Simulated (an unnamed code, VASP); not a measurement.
Zn: VASP beside the unnamed code

The input INCAR:

```
SYSTEM = Zn
PREC = Accurate
ENCUT = 520
EDIFF = 1E-7
ISMEAR = 0
SIGMA = 0.15
LREAL = .False.
LASPH = .True.
NELM = 60
ALGO = Fast
ISIF = 2
LWAVE = .False.
LCHARG = .False.
GGA = PE
NBANDS = 12
```

The input KPOINTS:

```
Automatic mesh
0
Gamma
  22 22 22
  0 0 0
```

File POSCAR:

```
Zn
1.0
   -0.4980765844      1.7831902144      1.7831902144
    1.7831902144     -0.4980765844      1.7831902144
    1.7831902144      1.7831902144     -0.4980765844
Zn
1
Direct
    0.0000000000      0.0000000000      0.0000000000
```

Input for the unnamed code:

```yaml
crystal:
  lattice:
    - [-0.4980765844, 1.7831902144, 1.7831902144]
    - [1.7831902144, -0.4980765844, 1.7831902144]
    - [1.7831902144, 1.7831902144, -0.4980765844]
  atoms:
    - { symbol: Zn, position: [0.0, 0.0, 0.0] }
basis:
  ecutwfc: 520.0
kpoints:
  mp_grid: { grid: [22, 22, 22] }
hamiltonian:
  xc: pbe
scf:
  occupations: { method: gaussian, width: 0.15 }
output:
  forces: true
  stress: true
  eigenvalues: true
```

Alike in both runs: task single point; functional PBE; k mesh 22 × 22 × 22; occupations gaussian, width 0.15 eV; no spin polarisation.

|  | VASP | unnamed code |
| --- | --- | --- |
| version | VASP 6.6.1 | unnamed code |
| potentials or method | VASP PAW PBE potentials, release 64 (Zn) | scalar-relativistic, plane waves, PAW |
| plane-wave cutoff (eV) | 520 | 520 |
| valence electrons in the cell | 12 | 12 |

|  | VASP | unnamed code | unnamed code less VASP |
| --- | --- | --- | --- |
| gap on the k mesh at the Fermi level (eV) | none | none | - |
| pressure (GPa) | 5.1 | 4.7 | -0.36 |
| traceless stress, the component that is largest in VASP (GPa) | 3.18 | 3.14 | -0.037 |

A gap of «none» marks a metal or a gap that the smearing closes. With one functional, cell and mesh, what is left measures potentials, basis and numerics.

How long it took:

|  | VASP | unnamed code |
| --- | --- | --- |
| wall time | not given | 12 s |
| run on | 1 core | 1 thread |
| processor | Intel Xeon Platinum 8259CL (Skylake/Cascade Lake) | Arm Neoverse V2 |
| launch command | `mpirun -np 1 vasp_std > vasp.out` | `dft run input.yaml --threads 1 --pin off --max-ram 2048MiB --backend cpu --events-out ev --progress --plain --runs-dir out` |

Each run was timed once on a shared host, so it is rough. A run may also have computed things that aren't shown. The unnamed code was a development build.
